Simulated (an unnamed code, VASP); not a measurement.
# Al3Cu in VASP and in the unnamed code

```
CELL_PARAMETERS angstrom
2.74493 -3.89625 0.00000
2.74493 3.89625 0.00000
0.00000 0.00000 2.82675
ATOMIC_POSITIONS crystal
Al 0.00000 0.50000 0.00000
Al 0.50000 0.00000 0.00000
Al 0.50000 0.50000 0.50000
Cu 0.00000 0.00000 0.50000
```

Alike in both runs: functional PBE; k mesh 10 × 10 × 16; occupations gaussian, width 0.1 eV; no spin polarisation.

The unnamed code relaxed the structure, and its values are those at the end. VASP's run is a single point on that final structure, the one shown.

|  | VASP | unnamed code |
| --- | --- | --- |
| version | VASP 6.6.1 | unnamed code |
| potentials or method | VASP PAW PBE potentials, release 64 (Al, Cu) | scalar-relativistic, plane waves, PAW |
| plane-wave cutoff (eV) | 600 | 420 |
| valence electrons in the cell | 20 | 28 |

|  | VASP | unnamed code | unnamed code less VASP |
| --- | --- | --- | --- |
| gap on the k mesh at the Fermi level (eV) | none | none | - |
| pressure (GPa) | 0.1 | 0.0 | -0.07 |

A gap of «none» marks a metal or a gap that the smearing closes. VASP's potentials hold 20 valence electrons a cell and the unnamed code's 28, so a difference there can come from the potentials and not from the codes.

Run times:

|  | VASP | unnamed code |
| --- | --- | --- |
| wall time | not given | 68 s |
| run on | 1 core | 1 thread |
| processor | virtual AMD Turin | Intel Xeon Platinum 8488C (Sapphire Rapids) |
| launch command | `mpirun -np 1 vasp_std > vasp.out` | `dft run input.yaml --threads 1 --pin off --max-ram 2560MiB --backend cpu --events-out ev --progress --plain --runs-dir out` |

Each time is that of a single run on a shared host, so it is rough. The unnamed code's time covers its whole relaxation, of 6 steps. The unnamed code was a development build. These times show the scale of the cost.
